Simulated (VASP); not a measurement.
Write the native input for VASP 6.6.1 that does the following.

```yaml
Task: single point
Functional: PBE
Dispersion: D3(BJ)
Potentials_or_basis: VASP PAW PBE potentials, release 64 (Ga_d, P)
Cutoff: 400 eV
k_mesh: 9 × 9 × 1
Occupations: gaussian, width 0.05 eV
Spin: no spin polarisation
Dipole_correction: yes
Further_INCAR_settings: ALGO = Normal; EDIFF = 1e-06; NBANDS = 26; NELMDL = -8
```

The structure of GaP lies in POSCAR:

```
GaP
1.0
    3.8812078870      0.0000000000      0.0000000000
   -1.9406039435      3.3612246275      0.0000000000
    0.0000000000      0.0000000000     18.2936108816
Ga P
2 2
Direct
    0.3333333333      0.6666666667      0.2702265314
    0.5000000000      1.3333333333      0.4655871313
    0.6666666667      0.3333333333      0.2459875215
    0.8333333333      1.0000000000      0.4439775091
```

This cell differs from its parent crystal: layers slid over each other, then relaxed in part.

The input as run:

INCAR

```
SYSTEM = GaP
PREC     = Accurate       ! precision mode
ENCUT    = 400            ! plane-wave cutoff, eV
EDIFF    = 1E-6           ! SCF threshold, eV
ISMEAR   = 0              ! smearing method
SIGMA    = 0.05           ! smearing width, eV
LREAL    = .False.        ! projectors in reciprocal space
LASPH    = .True.         ! aspherical terms in the spheres
NELM     = 120            ! most SCF steps
ALGO     = Normal         ! electronic algorithm
ISIF     = 2              ! what is computed and relaxed
LWAVE    = .False.        ! write WAVECAR
LCHARG   = .False.        ! write CHGCAR
LDIPOL   = .True.       
IDIPOL   = 3            
DIPOL    = 0.5 0.5 0.356
GGA      = PE             ! functional
IVDW     = 12             ! dispersion correction
NBANDS   = 26             ! bands
GGA_COMPAT= .False.      
NELMDL   = -8
```

KPOINTS

```
Automatic mesh
0
Gamma
  9 9 1
  0 0 0
```

Potentials or basis: VASP PAW PBE potentials, release 64 (Ga_d, P).

Launch:

```bash
$ cat potpaw_PBE.64/Ga_d/POTCAR potpaw_PBE.64/P/POTCAR > POTCAR
$ mpirun -np 1 vasp_std > vasp.out
```

Results of the run:

| Item | Value |
| --- | --- |
| Largest force | 0.110 eV/Å |
| Band gap on the k mesh | 1.12 eV (least direct gap 1.26 eV) |
| Dispersion energy per atom | -0.193 eV |

Caveat: the cell differs from its parent crystal (layers slid over each other, then relaxed in part).

Run time: 6 min on 1 thread of Intel Xeon 8259CL, with other jobs on the host, peak memory 0.38 GiB.
